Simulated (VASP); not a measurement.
# Zn (Immm) in VASP: further runs

Runs on Zn. Level: PBEsol. Tasks: single point.

All numbers are computed with VASP 6.6.1; they aren't measurements. Logs are shortened: lines on timing, memory, paths and dates and some standing lists are left out, and cuts for length are marked.

## Step 1: The cell of the first run

Symmetry: Immm, No. 71, orthorhombic system. The conventional cell has a = 2.938 Å, b = 3.060 Å, c = 3.152 Å, α = 90.00°, β = 90.00°, γ = 90.00°. Zn (site symmetry mmm) has 14 Zn at 2.64 to 3.15 Å within 3.5 Å.

## Step 2: Single point, PBEsol (normal strain along x -0.0400, normal strain along z +0.0300)

File INCAR:

```
SYSTEM = Zn
  PREC = Accurate
  ENCUT = 520
  EDIFF = 1E-7
  ISMEAR = 0
  SIGMA = 0.15
  LREAL = .FALSE.
  LASPH = .TRUE.
  NELM = 100
  ALGO = Fast
  ISIF = 2
  LWAVE = .FALSE.
  LCHARG = .FALSE.
  GGA = PS
  NBANDS = 12
```

File KPOINTS:

```
regular mesh
0
G
  20 20 20
  0 0 0
```

File POSCAR:

```
Zn
1.0
   -1.4688715212      1.5300745013      1.5759767363
    1.4688715212     -1.5300745013      1.5759767363
    1.4688715212      1.5300745013     -1.5759767363
Zn
1
Direct
    0.0000000000      0.0000000000      0.0000000000
```

Potentials or basis: VASP PAW PBE potentials, release 64 (Zn).

Started as:

```
> cat potpaw_PBE.64/Zn/POTCAR > POTCAR
> mpirun -np 1 vasp_std > vasp.out
```

OUTCAR:

```text
SYSTEM = Zn
   PREC = Accurate
   ENCUT = 520
   EDIFF = 1E-7
   ISMEAR = 0
   LREAL = .FALSE.
   LASPH = .TRUE.
   NELM = 100
   ISIF = 2
   GGA = PS

 ion  position               nearest neighbor table
   1  0.000  0.000  0.000-

  LATTYP: Found a body centered orthorhombic cell.
 ALAT       =     2.9377430424
 B/A-ratio  =     1.0416666667
 C/A-ratio  =     1.0729166667

  Lattice vectors:

 A1 = (  -1.4688715212,   1.5300745013,   1.5759767363)
 A2 = (   1.4688715212,  -1.5300745013,   1.5759767363)
 A3 = (   1.4688715212,   1.5300745013,  -1.5759767363)

Analysis of symmetry for initial positions (statically):
=====================================================================
 Subroutine PRICEL returns:
 Original cell was already a primitive cell.

 Routine SETGRP: Setting up the symmetry group for a
 body centered orthorhombic supercell.

 Subroutine GETGRP returns: Found  8 space group operations
 (whereof  8 operations were pure point group operations)
 out of a pool of  8 trial point group operations.

The static configuration has the point symmetry D_2h.

Analysis of symmetry for dynamics (positions and initial velocities):
=====================================================================
 Subroutine PRICEL returns:
 Original cell was already a primitive cell.

 Routine SETGRP: Setting up the symmetry group for a
 body centered orthorhombic supercell.

 Subroutine GETGRP returns: Found  8 space group operations
 (whereof  8 operations were pure point group operations)
 out of a pool of  8 trial point group operations.

The dynamic configuration has the point symmetry D_2h.

 Subroutine INISYM returns: Found  8 space group operations
 (whereof  8 operations are pure point group operations),
 and found     1 'primitive' translations

----------------------------------------------------------------------------------------

                                     Primitive cell

  volume of cell :      14.1679

  direct lattice vectors                    reciprocal lattice vectors
    -1.468871521  1.530074501  1.575976736     0.000000000  0.326781473  0.317263566
     1.468871521 -1.530074501  1.575976736     0.340397368  0.000000000  0.317263566
     1.468871521  1.530074501 -1.575976736     0.340397368  0.326781473  0.000000000

  length of vectors
     2.642425817  2.642425817  2.642425817     0.455458343  0.465324122  0.471864917

  position of ions in fractional coordinates (direct lattice)
     0.000000000  0.000000000  0.000000000

  ion indices of the primitive-cell ions
   primitive index   ion index
                 1           1

----------------------------------------------------------------------------------------

 KPOINTS: regular mesh

Automatic generation of k-mesh.
 Grid dimensions read from file:
 generate k-points for:   20   20   20

 Generating k-lattice:

  Cartesian coordinates                     Fractional coordinates (reciprocal lattice)
     0.000000000  0.016339074  0.015863178     0.050000000  0.000000000  0.000000000
     0.017019868  0.000000000  0.015863178    -0.000000000  0.050000000  0.000000000
     0.017019868  0.016339074  0.000000000    -0.000000000  0.000000000  0.050000000

  Length of vectors
     0.022772917  0.023266206  0.023593246

  Shift w.r.t. Gamma in fractional coordinates (k-lattice)
     0.000000000  0.000000000  0.000000000

 Subroutine IBZKPT returns following result:
 ===========================================

 Found   1166 irreducible k-points:

 Following reciprocal coordinates:
            Coordinates               Weight
  0.000000  0.000000  0.000000      1.000000
  0.050000  0.000000 -0.000000      4.000000
  0.100000  0.000000 -0.000000      4.000000
  0.150000 -0.000000  0.000000      4.000000
  0.200000  0.000000 -0.000000      4.000000
  0.250000  0.000000  0.000000      4.000000
[... 16 lines left out ...]
 -0.450000  0.050000  0.000000      8.000000
 -0.400000  0.050000  0.000000      8.000000
 [... further k-points ...]
   k-points           NKPTS =   1166   k-points in BZ     NKDIM =   1166   number of bands    NBANDS=     12
   number of dos      NEDOS =    301   number of ions     NIONS =      1
   total plane-waves  NPLWV =   8000
   dimension x,y,z NGX =    20 NGY =   20 NGZ =   20
   dimension x,y,z NGXF=    40 NGYF=   40 NGZF=   40
   ions per type =               1
   NGX,Y,Z   is equivalent  to a cutoff of  12.58, 12.58, 12.58 a.u.
   NGXF,Y,Z  is equivalent  to a cutoff of  25.17, 25.17, 25.17 a.u.
 SYSTEM =  Zn
   PREC   = accura    normal or accurate (medium, high low for compatibility)
   ISTART =      0    job   : 0-new  1-cont  2-samecut
   ICHARG =      2    charge: 1-file 2-atom 10-const
   ISPIN  =      1    spin polarized calculation?
   LNONCOLLINEAR =      F non collinear calculations
   LSORBIT =      F    spin-orbit coupling
   LASPH  =      T    aspherical Exc in radial PAW
   ENCUT  =  520.0 eV  38.22 Ry    6.18 a.u.   4.91  4.91  4.91*2*pi/ulx,y,z
   NELM   =    100;   NELMIN=  2; NELMDL= -5     # of ELM steps
   EDIFF  = 0.1E-06   stopping-criterion for ELM
   LREAL  =      F    real-space projection
   EDIFFG = 0.1E-05   stopping-criterion for IOM
   NSW    =      0    number of steps for IOM
   IBRION =     -1    ionic relax: 0-MD 1-quasi-New 2-CG
   NFREE  =      0    steps in history (QN), initial steepest desc. (CG)
   ISIF   =      2    stress and relaxation
   ISYM   =      2    0-nonsym 1-usesym 2-fastsym
   POTIM  = 0.5000    time-step for ionic-motion
   TEBEG  =    0.0;   TEEND  =   0.0 temperature during run
   PSTRESS=    0.0 pullay stress
   NELECT =      12.0000    total number of electrons
   NUPDOWN=      -1.0000    fix difference up-down
   EMIN   =  10.00;   EMAX   =-10.00  energy-range for DOS
   EFERMI =   0.00;   METHOD = LEGACY
   ISMEAR =     0;   SIGMA  =   0.15  broadening in eV -4-tet -1-fermi 0-gaus
   EFERMI_NEDOS =   21; number of points for ismear=-14 and -15
   IALGO  =     68    algorithm
   IMIX   =      4    mixing-type and parameters
     AMIX     =   0.40;   BMIX     =  1.00
     AMIX_MAG =   1.60;   BMIX_MAG =  1.00
  volume/ion in A,a.u.               =      14.17        95.61
  Fermi-wavevector in a.u.,A,eV,Ry     =   1.548935  2.927063 32.643092  2.399200
  Thomas-Fermi vector in A             =   2.653814
   LORBIT       =      0    0 simple, 1 ext, 2 COOP (PROOUT), +10 PAW based schemes
   GGA     = PS    functional components
   LHFCALC =     F    Hartree Fock is set to
   AEXX    =    0.0000 exact exchange contribution
   IVDW    =     0    specifies the selected vdW correction
   LEPSILON=     F    determine dielectric tensor
   LRPA    =     F    only Hartree local field effects (RPA)
 non-spin polarized calculation
 RMM-DIIS sequential band-by-band and
 Gauss-broadening in eV      SIGMA  =   0.15
  energy-cutoff  :      520.00
  volume of cell :       14.17
 maximum number of plane-waves:       398
   NGX =  9   NGY =  9   NGZ =  9

 number of electron      12.0000000 magnetization

 Free energy of the ion-electron system (eV)
  ---------------------------------------------------
  ext. energy  EPLUGINS =         0.00000000
  ---------------------------------------------------
  free energy    TOTEN  =        -1.50036726 eV

  energy without entropy =       -1.49713266  energy(sigma->0) =       -1.49874996

 E-fermi :   3.6297     XC(G=0): -12.0913

 val. band max:        3.5928556080   @ k =   0.4000   0.2000   0.0500
 cond. band min:       3.6349280419   @ k =  -0.3000   0.4500   0.3000
 fundamental gap:      0.0420724339
 Fermi energy:         3.6297266585

 k-point     1 :       0.0000    0.0000    0.0000
  band No.  band energies     occupation
      1      -7.5150      2.00000
      2      -4.4986      2.00000
      3      -4.4053      2.00000
      4      -4.3490      2.00000
      5      -3.9102      2.00000
      6      -3.7900      2.00000
      7      23.1548      0.00000
      8      23.2226      0.00000
      9      24.4748      0.00000
     10      24.8092      0.00000
     11      25.7277      0.00000
     12      26.0008      0.00000

 k-point     2 :       0.0500    0.0000   -0.0000
  band No.  band energies     occupation
      1      -7.4341      2.00000
      2      -4.4954      2.00000
      3      -4.4014      2.00000
      4      -4.3399      2.00000
      5      -3.9183      2.00000
      6      -3.7919      2.00000
      7      21.5074      0.00000
      8      23.1820      0.00000
      9      23.7899      0.00000
     10      24.3742      0.00000
     11      25.1711      0.00000
     12      25.3466      0.00000

 k-point     3 :       0.1000    0.0000   -0.0000
  band No.  band energies     occupation
      1      -7.1942      2.00000
      2      -4.4853      2.00000
      3      -4.4120      2.00000
      4      -4.2913      2.00000
      5      -3.9398      2.00000
      6      -3.7969      2.00000
      7      18.9227      0.00000
      8      22.5566      0.00000
      9      22.7879      0.00000
     10      24.0251      0.00000
     11      24.3363      0.00000
     12      24.4653      0.00000
[... 286 lines left out ...]
 k-point    23 :      -0.4500    0.0500    0.0000
  band No.  band energies     occupation
      1      -5.1900      2.00000
      2      -4.6614      2.00000
      3      -3.9760      2.00000
      4      -3.8360      2.00000
      5      -3.5585      2.00000
      6      -1.0222      2.00000
      7       4.1912      0.00000
      8      16.0141      0.00000
      9      17.4154      0.00000
     10      21.3970      0.00000
     11      22.9848      0.00000
     12      28.3351      0.00000

 k-point    24 :      -0.4000    0.0500    0.0000
  band No.  band energies     occupation
      1      -5.1925      2.00000
      2      -4.6343      2.00000
      3      -3.9879      2.00000
      4      -3.8382      2.00000
      5      -3.6589      2.00000
      6      -2.2229      2.00000
      7       6.0532      0.00000
      8      16.4356      0.00000
      9      17.7372      0.00000
     10      21.6435      0.00000
     11      23.0819      0.00000
     12      27.3021      0.00000

 [... further k-points ...]

------------------------ aborting loop because EDIFF is reached ----------------------------------------

  FORCE on cell =-STRESS in cart. coord.  units (eV):
  Direction    XX          YY          ZZ          XY          YZ          ZX
  --------------------------------------------------------------------------------------
  -------------------------------------------------------------------------------------
  Total       -0.0826446      0.1336275      0.2670609      0.0000000      0.0000000      0.0000000
  in kB       -9.3458469     15.1112447     30.2005374      0.0000000      0.0000000      0.0000000
  external PRESSURE =      11.9886450 kB  Pullay stress =       0.0000000 kB

 VOLUME and BASIS-vectors are now :
 -----------------------------------------------------------------------------
  energy-cutoff  :      520.00
  volume of cell :       14.17
      direct lattice vectors                 reciprocal lattice vectors
    -1.468871521  1.530074501  1.575976736     0.000000000  0.326781473  0.317263566
     1.468871521 -1.530074501  1.575976736     0.340397368  0.000000000  0.317263566
     1.468871521  1.530074501 -1.575976736     0.340397368  0.326781473  0.000000000

 POSITION                                       TOTAL-FORCE (eV/Angst)
 -----------------------------------------------------------------------------------
      0.00000      0.00000      0.00000        -0.000000     -0.000000      0.000000
 -----------------------------------------------------------------------------------
    total drift:                                0.000000     -0.000000      0.000000

  FREE ENERGIE OF THE ION-ELECTRON SYSTEM (eV)
  ---------------------------------------------------
  free  energy   TOTEN  =        -1.5003672622 eV

  energy  without entropy=       -1.4971326621  energy(sigma->0) =       -1.49874996
```

Run time: 2.2 min. Hardware: 1 thread of Intel Xeon Platinum 8259CL at 2.50GHz (Skylake/Cascade Lake), shared host; peak memory 0.29 GiB.

Results:

```yaml
Free_energy: -1.5004 eV
Pressure: 1.2 GPa
Band_gap_on_the_k_mesh: zero (bands 6 and 7 overlap by 4.74 eV)
```

Caveat: the cell differs from its parent crystal (normal strain along x -0.0400, normal strain along z +0.0300); the PAW data sets were made with another functional, which shifts forces and pressure a little.

(Continued in part 2 of 2.)

The gap in the log of VASP goes by the Fermi energy; the results here count the filled bands.